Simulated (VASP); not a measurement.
# Ir (Fm-3m) in VASP: single point with PBE

Aim: the single point of Ir with PBE.

Everything below comes from runs of VASP 6.6.1. Logs are shortened: lines on timing, memory, paths and dates and some standing lists are left out, and cuts for length are marked.

**1. The cell of the first run**

It takes space group Fm-3m (No. 225, cubic). Conventional cell: a = 3.884 Å, b = 3.884 Å, c = 3.884 Å, α = 90.00°, β = 90.00°, γ = 90.00°. Ir (site symmetry m-3m) has 12 Ir at 2.75 Å within 3.6 Å.

**2. Single point, PBE**

INCAR

```
ALGO     = Normal         # electronic algorithm
EDIFF    = 1E-6           # SCF threshold, eV
ENCUT    = 500            # plane-wave cutoff, eV
GGA      = PE             # functional
GGA_COMPAT= F            
ISIF     = 2              # what is computed and relaxed
ISMEAR   = -1             # smearing method
LASPH    = T              # aspherical terms in the spheres
LCHARG   = F              # write CHGCAR
LREAL    = F              # projectors in reciprocal space
LWAVE    = F              # write WAVECAR
NBANDS   = 10             # bands
NELM     = 120            # most SCF steps
PREC     = Accurate       # precision mode
SIGMA    = 0.05           # smearing width, eV
```

KPOINTS

```
k-points
0
Gamma
  19 19 19
```

POSCAR

```
Ir
1.0
    0.0000000000      1.9420399590      1.9420399590
    1.9420399590      0.0000000000      1.9420399590
    1.9420399590      1.9420399590      0.0000000000
Ir
1
Direct
    0.0000000000      0.0000000000      0.0000000000
```

Potentials or basis: VASP PAW PBE potentials, release 64 (Ir).

Launch:

```sh
> cat potpaw_PBE.64/Ir/POTCAR > POTCAR
> mpirun -np 1 vasp_std > vasp.out
```

OUTCAR:

```text
EDIFF = 1E-6
   ENCUT = 500
   GGA = PE
   ISIF = 2
   ISMEAR = -1
   LASPH = T
   LREAL = F
   NELM = 120
   PREC = Accurate

 ion  position               nearest neighbor table
   1  0.000  0.000  0.000-

  LATTYP: Found a face centered cubic cell.
 ALAT       =     3.8840799180

  Lattice vectors:

 A1 = (   0.0000000000,   1.9420399590,   1.9420399590)
 A2 = (   1.9420399590,   0.0000000000,   1.9420399590)
 A3 = (   1.9420399590,   1.9420399590,   0.0000000000)

Analysis of symmetry for initial positions (statically):
=====================================================================
 Subroutine PRICEL returns:
 Original cell was already a primitive cell.

 Routine SETGRP: Setting up the symmetry group for a
 face centered cubic supercell.

 Subroutine GETGRP returns: Found 48 space group operations
 (whereof 48 operations were pure point group operations)
 out of a pool of 48 trial point group operations.

The static configuration has the point symmetry O_h .

Analysis of symmetry for dynamics (positions and initial velocities):
=====================================================================
 Subroutine PRICEL returns:
 Original cell was already a primitive cell.

 Routine SETGRP: Setting up the symmetry group for a
 face centered cubic supercell.

 Subroutine GETGRP returns: Found 48 space group operations
 (whereof 48 operations were pure point group operations)
 out of a pool of 48 trial point group operations.

The dynamic configuration has the point symmetry O_h .

 Subroutine INISYM returns: Found 48 space group operations
 (whereof 48 operations are pure point group operations),
 and found     1 'primitive' translations

----------------------------------------------------------------------------------------

                                     Primitive cell

  volume of cell :      14.6489

  direct lattice vectors                    reciprocal lattice vectors
     0.000000000  1.942039959  1.942039959    -0.257461232  0.257461232  0.257461232
     1.942039959  0.000000000  1.942039959     0.257461232 -0.257461232  0.257461232
     1.942039959  1.942039959  0.000000000     0.257461232  0.257461232 -0.257461232

  length of vectors
     2.746459249  2.746459249  2.746459249     0.445935934  0.445935934  0.445935934

  position of ions in fractional coordinates (direct lattice)
     0.000000000  0.000000000  0.000000000

  ion indices of the primitive-cell ions
   primitive index   ion index
                 1           1

----------------------------------------------------------------------------------------

 KPOINTS: k-points

Automatic generation of k-mesh.
 Grid dimensions read from file:
 generate k-points for:   19   19   19

 Generating k-lattice:

  Cartesian coordinates                     Fractional coordinates (reciprocal lattice)
    -0.013550591  0.013550591  0.013550591     0.052631579  0.000000000  0.000000000
     0.013550591 -0.013550591  0.013550591     0.000000000  0.052631579  0.000000000
     0.013550591  0.013550591 -0.013550591     0.000000000  0.000000000  0.052631579

  Length of vectors
     0.023470312  0.023470312  0.023470312

  Shift w.r.t. Gamma in fractional coordinates (k-lattice)
     0.000000000  0.000000000  0.000000000

 Subroutine IBZKPT returns following result:
 ===========================================

 Found    220 irreducible k-points:

 Following reciprocal coordinates:
            Coordinates               Weight
  0.000000  0.000000  0.000000      1.000000
  0.052632  0.000000  0.000000      8.000000
  0.105263  0.000000  0.000000      8.000000
  0.157895  0.000000  0.000000      8.000000
  0.210526  0.000000  0.000000      8.000000
  0.263158  0.000000  0.000000      8.000000
[... 16 lines left out ...]
 -0.315789  0.052632  0.000000     24.000000
 -0.263158  0.052632  0.000000     24.000000
 [... further k-points ...]
   k-points           NKPTS =    220   k-points in BZ     NKDIM =    220   number of bands    NBANDS=     10
   number of dos      NEDOS =    301   number of ions     NIONS =      1
   total plane-waves  NPLWV =   8000
   dimension x,y,z NGX =    20 NGY =   20 NGZ =   20
   dimension x,y,z NGXF=    40 NGYF=   40 NGZF=   40
   ions per type =               1
   NGX,Y,Z   is equivalent  to a cutoff of  12.11, 12.11, 12.11 a.u.
   NGXF,Y,Z  is equivalent  to a cutoff of  24.21, 24.21, 24.21 a.u.
 SYSTEM =  unknown system
   PREC   = accura    normal or accurate (medium, high low for compatibility)
   ISTART =      0    job   : 0-new  1-cont  2-samecut
   ICHARG =      2    charge: 1-file 2-atom 10-const
   ISPIN  =      1    spin polarized calculation?
   LNONCOLLINEAR =      F non collinear calculations
   LSORBIT =      F    spin-orbit coupling
   LASPH  =      T    aspherical Exc in radial PAW
   ENCUT  =  500.0 eV  36.75 Ry    6.06 a.u.   5.01  5.01  5.01*2*pi/ulx,y,z
   NELM   =    120;   NELMIN=  2; NELMDL= -5     # of ELM steps
   EDIFF  = 0.1E-05   stopping-criterion for ELM
   LREAL  =      F    real-space projection
   EDIFFG = 0.1E-04   stopping-criterion for IOM
   NSW    =      0    number of steps for IOM
   IBRION =     -1    ionic relax: 0-MD 1-quasi-New 2-CG
   NFREE  =      0    steps in history (QN), initial steepest desc. (CG)
   ISIF   =      2    stress and relaxation
   ISYM   =      2    0-nonsym 1-usesym 2-fastsym
   POTIM  = 0.5000    time-step for ionic-motion
   TEBEG  =    0.0;   TEEND  =   0.0 temperature during run
   PSTRESS=    0.0 pullay stress
   NELECT =       9.0000    total number of electrons
   NUPDOWN=      -1.0000    fix difference up-down
   EMIN   =  10.00;   EMAX   =-10.00  energy-range for DOS
   EFERMI =   0.00;   METHOD = LEGACY
   ISMEAR =    -1;   SIGMA  =   0.05  broadening in eV -4-tet -1-fermi 0-gaus
   EFERMI_NEDOS =   21; number of points for ismear=-14 and -15
   IALGO  =     38    algorithm
   IMIX   =      4    mixing-type and parameters
     AMIX     =   0.40;   BMIX     =  1.00
     AMIX_MAG =   1.60;   BMIX_MAG =  1.00
  volume/ion in A,a.u.               =      14.65        98.86
  Fermi-wavevector in a.u.,A,eV,Ry     =   1.391727  2.629983 26.353194  1.936905
  Thomas-Fermi vector in A             =   2.515539
   LORBIT       =      0    0 simple, 1 ext, 2 COOP (PROOUT), +10 PAW based schemes
   GGA     = PE    functional components
   LHFCALC =     F    Hartree Fock is set to
   AEXX    =    0.0000 exact exchange contribution
   IVDW    =     0    specifies the selected vdW correction
   LEPSILON=     F    determine dielectric tensor
   LRPA    =     F    only Hartree local field effects (RPA)
 non-spin polarized calculation
  energy-cutoff  :      500.00
  volume of cell :       14.65
 maximum number of plane-waves:       381
   NGX =  9   NGY =  9   NGZ =  9

 number of electron       9.0000000 magnetization

 Free energy of the ion-electron system (eV)
  ---------------------------------------------------
  ext. energy  EPLUGINS =         0.00000000
  ---------------------------------------------------
  free energy    TOTEN  =        -8.84708101 eV

  energy without entropy =       -8.83642855  energy(sigma->0) =       -8.84175478

 E-fermi :   9.7906     XC(G=0): -13.7807

 val. band max:        9.7880164142   @ k =   0.4737   0.3684   0.0000
 cond. band min:       9.7972063628   @ k =  -0.1579   0.1579   0.0000
 fundamental gap:      0.0091899485
 Fermi energy:         9.7905556503

 k-point     1 :       0.0000    0.0000    0.0000
  band No.  band energies     occupation
      1      -0.9364      2.00000
      2       6.1294      2.00000
      3       6.1294      2.00000
      4       6.1294      2.00000
      5       8.6731      2.00000
      6       8.6731      2.00000
      7      24.1996      0.00000
      8      29.5800      0.00000
      9      29.5800      0.00000
     10      29.5800      0.00000

 k-point     2 :       0.0526    0.0000    0.0000
  band No.  band energies     occupation
      1      -0.8173      2.00000
      2       6.0667      2.00000
      3       6.1808      2.00000
      4       6.1808      2.00000
      5       8.6403      2.00000
      6       8.6403      2.00000
      7      24.4025      0.00000
      8      28.9106      0.00000
      9      29.7726      0.00000
     10      29.7726      0.00000

 k-point     3 :       0.1053    0.0000    0.0000
  band No.  band energies     occupation
      1      -0.4703      2.00000
      2       5.9026      2.00000
      3       6.3178      2.00000
      4       6.3178      2.00000
      5       8.5662      2.00000
      6       8.5662      2.00000
      7      24.9653      0.00000
      8      27.5596      0.00000
      9      30.3338      0.00000
     10      30.3338      0.00000

 k-point     4 :       0.1579    0.0000    0.0000
  band No.  band energies     occupation
      1       0.0690      2.00000
      2       5.7055      2.00000
      3       6.4813      2.00000
      4       6.4813      2.00000
      5       8.5255      2.00000
      6       8.5255      2.00000
      7      25.6960      0.00000
      8      26.1213      0.00000
      9      31.2139      0.00000
     10      31.2139      0.00000

 k-point     5 :       0.2105    0.0000    0.0000
  band No.  band energies     occupation
      1       0.7257      2.00000
      2       5.5852      2.00000
      3       6.5727      2.00000
      4       6.5727      2.00000
      5       8.6319      2.00000
      6       8.6319      2.00000
      7      24.5752      0.00000
      8      26.3783      0.00000
      9      32.3134      0.00000
     10      32.3134      0.00000

 k-point     6 :       0.2632    0.0000    0.0000
  band No.  band energies     occupation
      1       1.3636      2.00000
      2       5.6986      2.00000
      3       6.5298      2.00000
      4       6.5298      2.00000
      5       8.9508      2.00000
      6       8.9508      2.00000
      7      23.0493      0.00000
      8      26.2958      0.00000
      9      33.2399      0.00000
     10      33.2404      0.00000
[... 183 lines left out ...]
 k-point    21 :      -0.4211    0.0526    0.0000
  band No.  band energies     occupation
      1       2.1775      2.00000
      2       6.0062      2.00000
      3       6.1515      2.00000
      4       8.1702      2.00000
      5      10.3112      0.00006
      6      11.0432      0.00000
      7      17.5137      0.00000
      8      24.1249      0.00000
      9      29.0580      0.00000
     10      29.9565      0.00000

 k-point    22 :      -0.3684    0.0526    0.0000
  band No.  band energies     occupation
      1       2.1530      2.00000
      2       6.1302      2.00000
      3       6.2528      2.00000
      4       7.2455      2.00000
      5       9.8349      0.58371
      6      10.6069      0.00000
      7      19.0748      0.00000
      8      24.6051      0.00000
      9      29.6433      0.00000
     10      31.1460      0.00000

 k-point    23 :      -0.3158    0.0526    0.0000
  band No.  band energies     occupation
      1       2.0134      2.00000
      2       6.2412      2.00000
      3       6.3678      2.00000
      4       6.4035      2.00000
      5       9.2736      1.99994
      6      10.0797      0.00614
      7      20.8668      0.00000
      8      25.3593      0.00000
      9      30.5539      0.00000
     10      32.7542      0.00000

 k-point    24 :      -0.2632    0.0526    0.0000
  band No.  band energies     occupation
      1       1.6455      2.00000
      2       5.6895      2.00000
      3       6.4745      2.00000
      4       6.5632      2.00000
      5       8.7395      2.00000
      6       9.5451      1.98536
      7      22.5979      0.00000
      8      26.2075      0.00000
      9      31.4567      0.00000
     10      33.0186      0.00000

 [... further k-points ...]

------------------------ aborting loop because EDIFF is reached ----------------------------------------

  FORCE on cell =-STRESS in cart. coord.  units (eV):
  Direction    XX          YY          ZZ          XY          YZ          ZX
  --------------------------------------------------------------------------------------
  -------------------------------------------------------------------------------------
  Total       -0.2641005     -0.2641005     -0.2641005      0.0000000      0.0000000      0.0000000
  in kB      -28.8852016    -28.8852016    -28.8852016      0.0000000      0.0000000      0.0000000
  external PRESSURE =     -28.8852016 kB  Pullay stress =       0.0000000 kB

 VOLUME and BASIS-vectors are now :
 -----------------------------------------------------------------------------
  energy-cutoff  :      500.00
  volume of cell :       14.65
      direct lattice vectors                 reciprocal lattice vectors
     0.000000000  1.942039959  1.942039959    -0.257461232  0.257461232  0.257461232
     1.942039959  0.000000000  1.942039959     0.257461232 -0.257461232  0.257461232
     1.942039959  1.942039959  0.000000000     0.257461232  0.257461232 -0.257461232

 POSITION                                       TOTAL-FORCE (eV/Angst)
 -----------------------------------------------------------------------------------
      0.00000      0.00000      0.00000         0.000000     -0.000000     -0.000000
 -----------------------------------------------------------------------------------
    total drift:                                0.000000      0.000000      0.000000

  FREE ENERGIE OF THE ION-ELECTRON SYSTEM (eV)
  ---------------------------------------------------
  free  energy   TOTEN  =        -8.8470810139 eV

  energy  without entropy=       -8.8364285467  energy(sigma->0) =       -8.84175478
```

Run time: 38 s. Hardware: 1 thread of Intel Xeon 8481C, shared host; peak memory 0.15 GiB.

Results:

| Item | Value |
| --- | --- |
| Free energy | -8.8471 eV |
| Pressure | -2.9 GPa |
| Band gap on the k mesh | zero (an odd number of electrons rules out a gap without spin polarisation) |

Levels at points of the mesh, in eV from the Fermi level:
| k point | band 1 | band 2 | band 3 | band 4 | band 5 | band 6 | band 7 | band 8 | band 9 |
| --- | --- | --- | --- | --- | --- | --- | --- | --- | --- |
| (0.00, 0.00, 0.00) | -10.73 | -3.66 | -3.66 | -3.66 | -1.12 | -1.12 | 14.41 | 19.79 | 19.79 |

Caveat: spin-orbit coupling is left out, which moves the levels of the heavy elements.
